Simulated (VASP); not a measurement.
# HfC (Pmm2) in VASP: further runs, part 2 of 2

VASP 6.6.1. Earlier steps stand in the parts before.

### 5 Single point, r2SCANh

Contents of POSCAR:

```
HfC
1.0
    2.4394258800      0.0000000000      0.0000000000
    0.0000000000      4.6949966100      0.0000000000
    0.0000000000      0.0000000000      2.5622747300
Hf C
1 1
Direct
    0.0000000000      0.0000000000      0.0000000000
    0.0000000000      0.5000000000      0.7500000000
```

Contents of INCAR.step1:

```
  PREC = Accurate
  ENCUT = 580
  EDIFF = 1E-5
  ISMEAR = -1
  SIGMA = 0.05
  LREAL = False
  LASPH = True
  NELM = 120
  ALGO = Normal
  ISIF = 2
  LWAVE = True
  LCHARG = False
  GGA = PE
  NBANDS = 14
  GGA_COMPAT = False
```

Contents of INCAR.step2:

```
  PREC = Accurate
  ENCUT = 580
  EDIFF = 1E-6
  ISMEAR = -1
  SIGMA = 0.05
  LREAL = False
  LASPH = True
  NELM = 120
  ALGO = Normal
  ISIF = 2
  LWAVE = False
  LCHARG = False
  METAGGA = R2SCAN
  LHFCALC = True
  AEXX = 0.1
  LMIXTAU = True
  PRECFOCK = Normal
  ISTART = 1
  NBANDS = 14
  GGA_COMPAT = False
```

Contents of KPOINTS:

```
Automatic mesh
0
Gamma
  6 3 5
```

Potentials or basis: VASP PAW PBE potentials, release 64 (Hf_pv, C).

The run is started by

```console
cat potpaw_PBE.64/Hf_pv/POTCAR potpaw_PBE.64/C/POTCAR > POTCAR
cp INCAR.step1 INCAR
mpirun -np 1 vasp_std > vasp.out
cp INCAR.step2 INCAR
mpirun -np 1 vasp_std > vasp.out
```

OUTCAR:

```text
PREC = Accurate
   ENCUT = 580
   EDIFF = 1E-6
   ISMEAR = -1
   LREAL = False
   LASPH = True
   NELM = 120
   ISIF = 2
   METAGGA = R2SCAN
   LHFCALC = True
   AEXX = 0.1
   PRECFOCK = Normal
   ISTART = 1

 ion  position               nearest neighbor table
   1  0.000  0.000  0.000-   2 2.43   2 2.43
   2  0.000  0.500  0.750-   1 2.43   1 2.43

  LATTYP: Found a simple orthorhombic cell.
 ALAT       =     2.4394258800
 B/A-ratio  =     1.0503597387
 C/A-ratio  =     1.9246317949

  Lattice vectors:

 A1 = (  -2.4394258800,   0.0000000000,   0.0000000000)
 A2 = (   0.0000000000,   0.0000000000,   2.5622747300)
 A3 = (   0.0000000000,   4.6949966100,   0.0000000000)

Analysis of symmetry for initial positions (statically):
=====================================================================
 Subroutine PRICEL returns:
 Original cell was already a primitive cell.

 Routine SETGRP: Setting up the symmetry group for a
 simple orthorhombic supercell.

 Subroutine GETGRP returns: Found  4 space group operations
 (whereof  4 operations were pure point group operations)
 out of a pool of  8 trial point group operations.

The static configuration has the point symmetry C_2v.

Analysis of symmetry for dynamics (positions and initial velocities):
=====================================================================
 Subroutine PRICEL returns:
 Original cell was already a primitive cell.

 Routine SETGRP: Setting up the symmetry group for a
 simple orthorhombic supercell.

 Subroutine GETGRP returns: Found  4 space group operations
 (whereof  4 operations were pure point group operations)
 out of a pool of  8 trial point group operations.

The dynamic configuration has the point symmetry C_2v.

 Subroutine INISYM returns: Found  4 space group operations
 (whereof  4 operations are pure point group operations),
 and found     1 'primitive' translations

[... 127 lines left out ...]
   HFSCREENC=   0.0000 screening length for correlation (either q_TF or 0.3 A-1)
   ENCUTFOCK=  -1.0 apply spherical cutoff to Coloumb kernel
   IVDW    =     0    specifies the selected vdW correction
   LEPSILON=     F    determine dielectric tensor
   LRPA    =     F    only Hartree local field effects (RPA)
 non-spin polarized calculation
  energy-cutoff  :      580.00
  volume of cell :       29.35
 maximum number of plane-waves:       943
 NGX is ok and might be reduce to    20

 number of electron      14.0000002 magnetization

 Free energy of the ion-electron system (eV)
  ---------------------------------------------------
  ext. energy  EPLUGINS =         0.00000000
  ---------------------------------------------------
  free energy    TOTEN  =       -48.03530469 eV

  energy without entropy =      -48.03109957  energy(sigma->0) =      -48.03320213

 E-fermi :   4.6014     XC(G=0): -11.1770

 val. band max:        4.3823885448   @ k =   0.1667   0.0000   0.4000
 cond. band min:       4.6756354314   @ k =   0.1667   0.0000   0.2000
 fundamental gap:      0.2932468866
 Fermi energy:         4.6013963224

 k-point     1 :       0.0000    0.0000    0.0000
  band No.  band energies     occupation
      1     -27.9368      2.00000
      2     -26.6154      2.00000
      3     -26.1388      2.00000
      4      -8.8734      2.00000
      5      -0.6457      2.00000
      6       1.2354      2.00000
      7       1.6535      2.00000
      8       8.3698      0.00000
      9       9.9310      0.00000
     10      10.3321      0.00000
     11      11.5179      0.00000
     12      12.7559      0.00000
     13      15.7697      0.00000
     14      16.0161      0.00000
[... 377 lines left out ...]
      1     -29.6545      2.00000
      2     -28.5380      2.00000
      3     -27.0979      2.00000
      4      -2.9024      2.00000
      5      -0.4609      2.00000
      6       1.5108      2.00000
      7       2.6679      2.00000
      8       4.2080      1.99923
      9       6.0298      0.00000
     10       8.2591      0.00000
     11      12.8319      0.00000
     12      13.9783      0.00000
     13      16.0281      0.00000
     14      17.0024      0.00000

------------------------ aborting loop because EDIFF is reached ----------------------------------------

  FORCE on cell =-STRESS in cart. coord.  units (eV):
  Direction    XX          YY          ZZ          XY          YZ          ZX
  --------------------------------------------------------------------------------------
  -------------------------------------------------------------------------------------
  Total       10.4246239    -10.4011652      4.1944025      0.0000000      0.0000000      0.0000000
  in kB      569.1442788   -567.8635267    228.9982077      0.0000000      0.0000000      0.0000000
  external PRESSURE =      76.7596532 kB  Pullay stress =       0.0000000 kB

 VOLUME and BASIS-vectors are now :
 -----------------------------------------------------------------------------
  energy-cutoff  :      580.00
  volume of cell :       29.35
      direct lattice vectors                 reciprocal lattice vectors
     2.439425880  0.000000000  0.000000000     0.409932521  0.000000000  0.000000000
     0.000000000  4.694996610  0.000000000     0.000000000  0.212992699  0.000000000
     0.000000000  0.000000000  2.562274730     0.000000000  0.000000000  0.390278212

 POSITION                                       TOTAL-FORCE (eV/Angst)
 -----------------------------------------------------------------------------------
      0.00000      0.00000      0.00000         0.000000      0.000000     -0.001768
      0.00000      2.34750      1.92171         0.000000      0.000000      0.001768
 -----------------------------------------------------------------------------------
    total drift:                               -0.000049     -0.000000     -0.000757

  FREE ENERGIE OF THE ION-ELECTRON SYSTEM (eV)
  ---------------------------------------------------
  free  energy   TOTEN  =       -48.0353046912 eV

  energy  without entropy=      -48.0310995653  energy(sigma->0) =      -48.03320213
```

It took 11 min on 1 thread of Oxide Virtual Turin-like, shared host; peak memory 0.13 GiB.

Results:

- Free energy: -48.0353 eV
- Pressure: 7.7 GPa
- Band gap on the k mesh: zero (bands 7 and 8 overlap by 1.68 eV)

Levels at points of the mesh, in eV from the Fermi level:
```
           k point  band 4  band 5  band 6  band 7  band 8  band 9  band 10  band 11
(0.00, 0.00, 0.00)  -13.47   -5.25   -3.37   -2.95    3.77    5.33     5.73     6.92
(0.50, 0.00, 0.00)  -10.01   -4.36   -2.26   -1.38   -0.60    3.93     5.28     6.04
```

Caveat: the k points lie up to 0.49 Å⁻¹ apart, too coarse for converged energies and pressures of a metal; the PAW data sets were made with another functional, which shifts forces and pressure a little; spin-orbit coupling is left out, which moves the levels of the heavy elements.

### 6 Single point, r2SCAN50

POSCAR is that of step 5.

Contents of INCAR.step1:

```
PREC = Accurate
ENCUT = 580
EDIFF = 1E-5
ISMEAR = -1
SIGMA = 0.05
LREAL = F
LASPH = T
NELM = 120
ALGO = Normal
ISIF = 2
LWAVE = T
LCHARG = F
NBANDS = 14
GGA = PE
GGA_COMPAT = F
```

Contents of INCAR.step2:

```
PREC = Accurate
ENCUT = 580
EDIFF = 1E-6
ISMEAR = -1
SIGMA = 0.05
LREAL = F
LASPH = T
NELM = 120
ALGO = Normal
ISIF = 2
LWAVE = F
LCHARG = F
METAGGA = R2SCAN
LHFCALC = T
AEXX = 0.5
LMIXTAU = T
PRECFOCK = Normal
NBANDS = 14
ISTART = 1
GGA_COMPAT = F
```

KPOINTS is that of step 5.

Potentials or basis: VASP PAW PBE potentials, release 64 (Hf_pv, C).

The run is started by

```console
cat potpaw_PBE.64/Hf_pv/POTCAR potpaw_PBE.64/C/POTCAR > POTCAR
cp INCAR.step1 INCAR
mpirun -np 1 vasp_std > vasp.out
cp INCAR.step2 INCAR
mpirun -np 1 vasp_std > vasp.out
```

It took 9.4 min on 1 thread of Oxide Virtual Turin-like, shared host; peak memory 0.13 GiB.

The run converged. Its results:

- Free energy: -40.7296 eV
- Pressure: 2.5 GPa
- Largest force: 0.070 eV/Å
- Band gap on the k mesh: zero (bands 7 and 8 overlap by 2.92 eV)

Forces on the atoms (eV/Å):
```
Hf   0.000  0.000 -0.070
C    0.000  0.000  0.070
```

Stress tensor (GPa, compression positive):
```
 52.40   0.00   0.00
  0.00 -66.45   0.00
  0.00   0.00  21.68
```

Levels at points of the mesh, in eV from the Fermi level:
| k point | band 3 | band 4 | band 5 | band 6 | band 7 | band 8 | band 9 | band 10 | band 11 | band 12 |
| --- | --- | --- | --- | --- | --- | --- | --- | --- | --- | --- |
| (0.00, 0.00, 0.00) | -34.63 | -16.80 | -7.33 | -5.49 | -4.60 | 5.41 | 7.36 | 7.39 | 8.59 | 9.94 |
| (0.50, 0.00, 0.00) | -34.67 | -12.86 | -5.99 | -3.10 | -2.46 | -2.23 | 4.97 | 6.97 | 7.28 | 9.44 |

Caveat: the k points lie up to 0.49 Å⁻¹ apart, too coarse for converged energies and pressures of a metal; the PAW data sets were made with another functional, which shifts forces and pressure a little; spin-orbit coupling is left out, which moves the levels of the heavy elements.

### 7 Overview

```tsv
level	k mesh	cutoff (eV)	smearing	grid for exact exchange (PRECFOCK)	share of exact exchange	gap on the mesh (eV)	pressure (GPa)	largest force (eV/Å)
PBE	11 × 6 × 10	600	gaussian 0.021 eV	-	-	none	10.6	0.13
PBE	11 × 6 × 10	600	gaussian 0.013 eV	-	-	none	10.5	0.13
PBE	11 × 6 × 10	600	gaussian 0.016 eV	-	-	none	10.5	0.13
r2SCANh	6 × 3 × 5	580	fermi-dirac 0.05 eV	Normal	0.1	none	7.7	-
r2SCAN50	6 × 3 × 5	580	fermi-dirac 0.05 eV	Normal	0.5	none	2.5	0.07
```

Alike in all rows: task single point; potentials or basis VASP PAW PBE potentials, release 64 (Hf_pv, C); no spin polarisation; cell as given.

Caveats: some runs use coarse meshes; spin-orbit coupling is left out, which moves the levels of the heavy elements; the stress differs along the axes, from -51 to 55 GPa (at least some runs); the PAW data sets were made with another functional, which shifts forces and pressure a little (at least some runs); the stress differs along the axes, from -50 to 55 GPa (at least some runs).

Total energies depend on the potentials used, so only differences within one code and one set of settings carry meaning.

The gap in the log of VASP goes by the Fermi energy; the results here count the filled bands.